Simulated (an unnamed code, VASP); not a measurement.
# Two plane-wave programs on ReP2

```
Re P
1.0
     3.50547    0.00000    0.00000
    -1.75274    3.03583    0.00000
     0.00000    0.00000    5.51072
Re P
1 2
Cartesian
  0.0000 0.0000 2.7554
  0.0000 0.0000 1.1456
  0.0000 0.0000 4.3651
```

Alike in both runs: task relaxation of cell and atoms; functional PBE; k mesh 6 × 6 × 4; occupations gaussian, width 0.1 eV; no spin polarisation.

|  | VASP | unnamed code |
| --- | --- | --- |
| version | VASP 6.6.1 | unnamed code |
| potentials or method | VASP PAW PBE potentials, release 64 (Re, P) | scalar-relativistic, plane waves, PAW |
| plane-wave cutoff (eV) | 600 | 420 |
| valence electrons in the cell | 17 | 25 |

|  | VASP | unnamed code | unnamed code less VASP |
| --- | --- | --- | --- |
| gap on the k mesh at the Fermi level, each at its own relaxed structure (eV) | none | none | - |
| relaxed volume (Å³/atom) | 15.03 | 15.06 | +0.032 |
| relaxed length of the cell vector where the two differ most in proportion (Å) | 7.308 | 7.316 | +0.0083 |

A gap of «none» marks a metal or a gap that the smearing closes. VASP's potentials hold 17 valence electrons a cell and the unnamed code's 25, so a difference there can come from the potentials and not from the codes.

Spin-orbit coupling is off throughout. Noted on VASP's run: the volume moved by over 15 %.

How long it took:

- unnamed code: 13 s of wall time on 1 thread of an Intel Xeon 6975P-C (Granite Rapids), started by `dft run input.yaml --threads 1 --pin off --max-ram 2560MiB --backend cpu --events-out ev --progress --plain --runs-dir out`.

Each time is that of a single run on a shared host, so it is rough. The unnamed code's time covers its whole relaxation, of 17 steps. The unnamed code was a development build. These times show the scale of the cost.
